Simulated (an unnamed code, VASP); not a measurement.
**One calculation of Ta2Si2Ge, two programs**

Contents of INCAR:

```
SYSTEM = Ta2Si2Ge
PREC = Accurate ; ENCUT = 600
EDIFF = 1E-6 ; ISMEAR = 0
SIGMA = 0.1 ; LREAL = .FALSE.
LASPH = .TRUE. ; NELM = 100
ALGO = Normal ; ISIF = 3
LWAVE = .FALSE. ; LCHARG = .FALSE.
GGA = PE ; IBRION = 2
NSW = 90 ; EDIFFG = -0.04
```

File KPOINTS:

```
Automatic mesh
0
G
  6 6 2
  0 0 0
```

POSCAR

```
Ta2Si2Ge
1.0
    3.6245693900      0.0000000000      0.0000000000
   -1.8122847000      3.1389691700      0.0000000000
    0.0000000000      0.0000000000      7.5190498900
Ta Si Ge
2 2 1
Direct
    0.3333333300      0.6666666700      0.2375409800
    0.3333333300      0.6666666700      0.7624590200
    0.6666666700      0.3333333300      0.3478088000
    0.6666666700      0.3333333300      0.6521912000
    0.3333333300      0.6666666700      0.0000000000
```

Input for the unnamed code:

```yaml
crystal:
  lattice:
    - [3.62456939, 0.0, 0.0]
    - [-1.8122847, 3.13896917, 0.0]
    - [0.0, 0.0, 7.51904989]
  atoms:
    - { symbol: Ta, position: [0.33333333, 0.66666667, 0.23754098] }
    - { symbol: Ta, position: [0.33333333, 0.66666667, 0.76245902] }
    - { symbol: Si, position: [0.66666667, 0.33333333, 0.3478088] }
    - { symbol: Si, position: [0.66666667, 0.33333333, 0.6521912] }
    - { symbol: Ge, position: [0.33333333, 0.66666667, 0.0] }
basis:
  ecutwfc: 420
kpoints:
  mp_grid: { grid: [6, 6, 2] }
hamiltonian:
  xc: pbe
scf:
  occupations: { method: gaussian, width: 0.1 }
  lower_state_search: "off"
output:
  forces: true
  stress: true
  eigenvalues: true
relax:
  adjacent_minimum: "off"
  f_tol: 0.04
  max_steps: 70
  cell: { stress_tol: 0.4 }
```

Alike in both runs: task relaxation of cell and atoms; functional PBE; k mesh 6 × 6 × 2; occupations gaussian, width 0.1 eV; no spin polarisation.

```csv
,VASP,unnamed code
version,VASP 6.6.1,unnamed code
potentials or method,"VASP PAW PBE potentials, release 64 (Ta_pv, Si, Ge_d), cutoff 600 eV","scalar-relativistic, plane waves, PAW"
valence electrons in the cell,44,48
```

VASP gave:

| Property | Result |
| --- | --- |
| relaxed volume (Å³/atom) | 24.79 |
| relaxed cell length with the largest relative difference (Å) | 7.684 |

**Question.** What did the unnamed code give for the same quantities?

**Answer.** Relaxed volume (Å³/atom): 17.73; relaxed cell length with the largest relative difference (Å): 11.585.

One of these differences is far larger than is usual between the two programs; its cause wasn't traced. VASP's potentials hold 44 valence electrons a cell and the unnamed code's 48, so a difference there can come from the potentials and not from the codes.

Spin-orbit coupling is off throughout. Noted on VASP's run: the volume moved by over 15 %.

Run times:

|  | unnamed code | VASP |
| --- | --- | --- |
| wall time | 155 s | not given |
| run on | 1 thread | 1 core |
| processor | Intel Xeon at 2.5 GHz (Skylake/Cascade Lake) | AMD EPYC 7R43 (Zen 3) |
| launch command | `dft run input.yaml --threads 1 --pin off --max-ram 2560MiB --backend cpu --events-out ev --progress --plain --runs-dir out` | `mpirun -np 1 vasp_std > vasp.out` |

Each run was timed once on a host shared with other jobs, which can slow it. The unnamed code's time covers its whole relaxation, of 21 steps. The unnamed code was a development build.
